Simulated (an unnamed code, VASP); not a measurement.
# NaCaI3 in VASP and in the unnamed code

The input INCAR:

```
PREC     = Accurate       # precision mode
ENCUT    = 520            # plane-wave cutoff, eV
EDIFF    = 1E-6           # SCF threshold, eV
ISMEAR   = 0              # smearing method
SIGMA    = 0.01           # smearing width, eV
LREAL    = False          # projectors in reciprocal space
LASPH    = True           # aspherical terms in the spheres
NELM     = 100            # most SCF steps
ALGO     = Normal         # electronic algorithm
ISIF     = 2              # what is computed and relaxed
LWAVE    = False          # write WAVECAR
LCHARG   = False          # write CHGCAR
GGA      = PE             # functional
NBANDS   = 27             # bands
```

The input KPOINTS:

```
regular mesh
0
Gamma
  4 4 4
```

Contents of POSCAR:

```
NaCaI3
1.0
    6.2654312930      0.0000000000      0.0000000000
    0.0000000000      6.2654312930      0.0000000000
    0.0000000000      0.0000000000      6.2654312930
Na Ca I
1 1 3
Direct
    0.0000000000      0.0000000000      0.0000000000
    0.5000000000      0.5000000000      0.5000000000
    0.5000000000      0.5000000000      0.0000000000
    0.5000000000      0.0000000000      0.5000000000
    0.0000000000      0.5000000000      0.5000000000
```

Input for the unnamed code:

```yaml
crystal:
  lattice:
    - [6.265431293, 0.0, 0.0]
    - [0.0, 6.265431293, 0.0]
    - [0.0, 0.0, 6.265431293]
  atoms:
    - { symbol: Na, position: [0.0, 0.0, 0.0] }
    - { symbol: Ca, position: [0.5, 0.5, 0.5] }
    - { symbol: I, position: [0.5, 0.5, 0.0] }
    - { symbol: I, position: [0.5, 0.0, 0.5] }
    - { symbol: I, position: [0.0, 0.5, 0.5] }
kpoints:
  mp_grid: { grid: [4, 4, 4] }
hamiltonian:
  xc: pbe
scf:
  occupations: { method: fixed }
  n_extra_bands: 5
output:
  forces: true
  stress: true
  eigenvalues: true
```

Alike in both runs: task single point; functional PBE; k mesh 4 × 4 × 4; no spin polarisation.

```csv
,VASP,unnamed code
version,VASP 6.6.1,unnamed code
potentials or method,"VASP PAW PBE potentials, release 64 (Na_pv, Ca_sv, I)","plane waves, PAW"
plane-wave cutoff (eV),520,420
occupations,"gaussian, width 0.01 eV",fixed
valence electrons in the cell,38,70
```

```csv
,VASP,unnamed code,unnamed code less VASP
gap on the k mesh at the Fermi level (eV),2.41,2.41,+0.002
pressure (GPa),-0.7,-0.8,-0.03
```

VASP's potentials hold 38 valence electrons a cell and the unnamed code's 70, so a difference there can come from the potentials and not from the codes.

Neither program's run includes spin-orbit coupling.

Time and hardware:

|  | VASP | unnamed code |
| --- | --- | --- |
| wall time | not given | 2.6 s |
| run on | 1 core | 2 threads |
| processor | Intel Xeon 6975P-C (Granite Rapids) | Arm Neoverse V2 |
| launch command | `mpirun -np 1 vasp_std > vasp.out` | `dft run input.yaml --threads 2 --pin off --max-ram 3686MiB --backend cpu --events-out ev --progress --plain --runs-dir out` |

Each time is that of a single run on a shared host, so it is rough. A time includes anything else that the run computed. The unnamed code was a development build. These times show the scale of the cost.
